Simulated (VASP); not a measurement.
Write the native input for VASP 6.6.1 that does the following.

| Quantity | Value |
| --- | --- |
| Task | single point |
| Functional | RPBE |
| Dispersion | D4 |
| Potentials or basis | VASP PAW PBE potentials, release 64 (Ta_sv_GW, N) |
| Cutoff | 700 eV |
| k mesh | 6 × 6 × 8 |
| Occupations | gaussian, width 0.05 eV |
| Spin | collinear spin |
| Starting moments | [0.05, -0.05, -0.05, 0.0, 0.0, 0.0] μB |
| Dipole correction | no |
| Further INCAR settings | ALGO = Normal; EDIFF = 1e-06; NBANDS = 40 |

The structure of TaN lies in POSCAR:

```
TaN
1.0
    5.1388335286      0.0000000000      0.0000000000
   -2.5694167643      4.4503603816      0.0000000000
    0.0000000000      0.0000000000      2.8948601161
Ta N
3 3
Direct
    0.0000000000      0.0000000000      0.0000000000
    0.3333333333      0.6666666667      0.5000000000
    0.6666666667      0.3333333333      0.5000000000
    0.5000000000      0.0000000000      0.0000000000
    0.5000000000      0.5000000000      0.0000000000
    0.0000000000      0.5000000000      0.0000000000
```

The input as run:

INCAR

```
ALGO     = Normal         # electronic algorithm
EDIFF    = 1E-6           # SCF threshold, eV
ENCUT    = 700            # plane-wave cutoff, eV
GGA      = RP             # functional
GGA_COMPAT= False        
ISIF     = 2              # what is computed and relaxed
ISMEAR   = 0              # smearing method
ISPIN    = 2              # spin polarisation
IVDW     = 13             # dispersion correction
LASPH    = True           # aspherical terms in the spheres
LCHARG   = False          # write CHGCAR
LMAXMIX  = 4              # l up to which the mixer works
LORBIT   = 11             # projections on sites
LREAL    = False          # projectors in reciprocal space
LWAVE    = False          # write WAVECAR
MAGMOM   = 0.05 -0.05 -0.05 0 0 0 # initial moments
NBANDS   = 40             # bands
NELM     = 200            # most SCF steps
PREC     = Accurate       # precision mode
SIGMA    = 0.05           # smearing width, eV
```

KPOINTS

```
k-points
0
Gamma
  6 6 8
```

Potentials or basis: VASP PAW PBE potentials, release 64 (Ta_sv_GW, N).

The run is started by

```sh
$ cat potpaw_PBE.64/Ta_sv_GW/POTCAR potpaw_PBE.64/N/POTCAR > POTCAR
$ mpirun -np 1 vasp_std > vasp.out
```

It gave:

```json
{"Pressure": "12.8 GPa", "Band gap on the k mesh": "zero (filled and empty bands overlap)", "Net moment": "0.00 μB per cell", "Valence electrons inside the program's atomic spheres": "Ta 11.08, 11.59 (each value once); N 3.82", "Dispersion energy per atom": "-0.612 eV"}
```

Caveat: the cell stands under pressure; the PAW data sets were made with another functional, which shifts forces and pressure a little; spin-orbit coupling is left out, which moves the levels of the heavy elements.

Run time: 12 min on 1 thread of AMD EPYC 7R43 64-Core Processor (Zen 3) (shared host), peak memory 0.4 GiB.
